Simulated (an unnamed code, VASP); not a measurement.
## Two plane-wave programs on P

File INCAR:

```
SYSTEM = P
ALGO = Normal ; EDIFF = 1E-7
EDIFFG = -0.025 ; ENCUT = 600
GGA = PE ; IBRION = 2
ISIF = 3 ; ISMEAR = 0
LASPH = .True. ; LCHARG = .False.
LREAL = .False. ; LWAVE = .False.
NELM = 60 ; NSW = 80
PREC = Accurate ; SIGMA = 0.2
```

Contents of KPOINTS:

```
k-points
0
Gamma
  4 4 4
  0 0 0
```

Contents of POSCAR:

```
P
1.0
    4.8283021098     -0.0282737953     -0.0081820746
   -0.0282737953      4.8432264388     -0.0716318099
   -0.0081820746     -0.0716318099      4.7553322498
P
8
Direct
    0.2921504147      0.2967457647      0.2602982457
    0.2446270238      0.2149567320      0.7224405786
    0.2261748400      0.7649786890      0.2369750300
    0.1834673288      0.7404593327      0.7638415899
    0.7621433864      0.2412234407      0.2186820218
    0.7405455939      0.2524291071      0.7393057288
    0.7483436582      0.7450989731      0.3004417186
    0.8025477543      0.7441079606      0.7580150867
```

Input for the unnamed code:

```yaml
crystal:
  lattice:
    - [4.8283021098, -0.0282737953, -0.0081820746]
    - [-0.0282737953, 4.8432264388, -0.0716318099]
    - [-0.0081820746, -0.0716318099, 4.7553322498]
  atoms:
    - { symbol: P, position: [0.2921504147, 0.2967457647, 0.2602982457] }
    - { symbol: P, position: [0.2446270238, 0.214956732, 0.7224405786] }
    - { symbol: P, position: [0.22617484, 0.764978689, 0.23697503] }
    - { symbol: P, position: [0.1834673288, 0.7404593327, 0.7638415899] }
    - { symbol: P, position: [0.7621433864, 0.2412234407, 0.2186820218] }
    - { symbol: P, position: [0.7405455939, 0.2524291071, 0.7393057288] }
    - { symbol: P, position: [0.7483436582, 0.7450989731, 0.3004417186] }
    - { symbol: P, position: [0.8025477543, 0.7441079606, 0.7580150867] }
basis:
  ecutwfc: 420
kpoints:
  mp_grid: { grid: [4, 4, 4] }
hamiltonian:
  xc: pbe
scf:
  occupations: { method: gaussian, width: 0.2 }
  lower_state_search: "off"
output:
  forces: true
  stress: true
  eigenvalues: true
relax:
  adjacent_minimum: "off"
  f_tol: 0.025
  max_steps: 60
  cell: { stress_tol: 0.25 }
```

Change from the starting cell: cell x8, atoms moved at random (sigma 0.15 Å) and cell strained at random (1.5 %), then relaxed without symmetry.

Alike in both runs: task relaxation of cell and atoms; functional PBE; k mesh 4 × 4 × 4; occupations gaussian, width 0.2 eV; no spin polarisation.

|  | VASP | unnamed code |
| --- | --- | --- |
| version | VASP 6.6.1 | unnamed code |
| potentials or method | VASP PAW PBE potentials, release 64 (P), cutoff 600 eV | scalar-relativistic, plane waves, PAW |
| valence electrons in the cell | 40 | 40 |

```tsv
	VASP	unnamed code	unnamed code less VASP
gap on the k mesh at the Fermi level, each at its own relaxed structure (eV)	none	none	-
relaxed volume (Å³/atom)	16.39	16.36	-0.027
relaxed cell length with the largest relative difference (Å)	5.093	5.087	-0.0063
```

A gap of «none» marks a metal or a gap that the smearing closes.

Noted on VASP's run: the volume moved by over 15 %.

Time and hardware:

|  | unnamed code | VASP |
| --- | --- | --- |
| wall time | 127 s | not given |
| run on | 1 thread | 1 core |
| processor | Arm Neoverse V2 | Intel Xeon Platinum 8175M (Skylake/Cascade Lake) |
| launch command | `dft run input.yaml --threads 1 --pin off --max-ram 2048MiB --backend cpu --events-out ev --progress --plain --runs-dir out` | `mpirun -np 1 vasp_std > vasp.out` |

Each run was timed once on a shared host, so it is rough. The unnamed code's time covers its whole relaxation, of 12 steps. The unnamed code was a development build. These times show the scale of the cost.
